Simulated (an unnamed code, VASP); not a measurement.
**Te2Mo, level by level in two programs**

```xyz
6
Lattice="6.4037 0.0000 0.0000 0.0000 3.5035 0.0000 -0.0863 0.0000 36.4155" Properties=species:S:1:pos:R:3 pbc="T T T"
Te    2.7021    2.6276   19.6900
Te    3.6153    0.8759   16.7255
Te    5.8488    0.8759   20.2662
Te    0.4686    2.6276   16.1493
Mo    1.1184    0.8759   18.1154
Mo    5.1991    2.6276   18.3000
```

Single points on this cell with VASP 6.6.1 and the unnamed code. Each row is one pair of runs. Alike in all rows: spin: off; k mesh: 4 × 8 × 1; smearing: fermi-dirac, width 0.05 eV; the unnamed code's potentials, cutoff: unnamed-code PAW, 420 eV.

```csv
level,"VASP's potentials, cutoff","gap on the k mesh at the Fermi level (eV), VASP","gap on the k mesh at the Fermi level (eV), the unnamed code","rms of the force components (eV/Å), VASP","rms of the force components (eV/Å), the unnamed code"
PBE exchange alone,"VASP PAW PBE potentials, release 64 (Te, Mo_sv), 520 eV",none,none,0.591,0.579
LDA,"VASP PAW LDA potentials, release 64 (Te, Mo_sv), 520 eV",none,none,0.306,0.326
BLYP+D3(BJ),"VASP PAW PBE potentials, release 64 (Te, Mo_sv), 520 eV",none,none,0.084,0.060
```

Rms of the force components (eV/Å): the two programs differ by at most 0.0245.

VASP's potentials hold 52 valence electrons a cell and the unnamed code's 92, so a difference there can come from the potentials and not from the codes.

A gap of «none» marks a metal or a gap that the smearing closes.

Spin-orbit coupling is off throughout.

Wall times: BLYP+D3(BJ) single point in the unnamed code, 23 s on 2 threads. Between them, the runs used 1 to 2 threads of various AMD EPYC, Arm Neoverse and Intel Xeon processors. The hosts were shared, so the times are rough. The unnamed code was a development build.
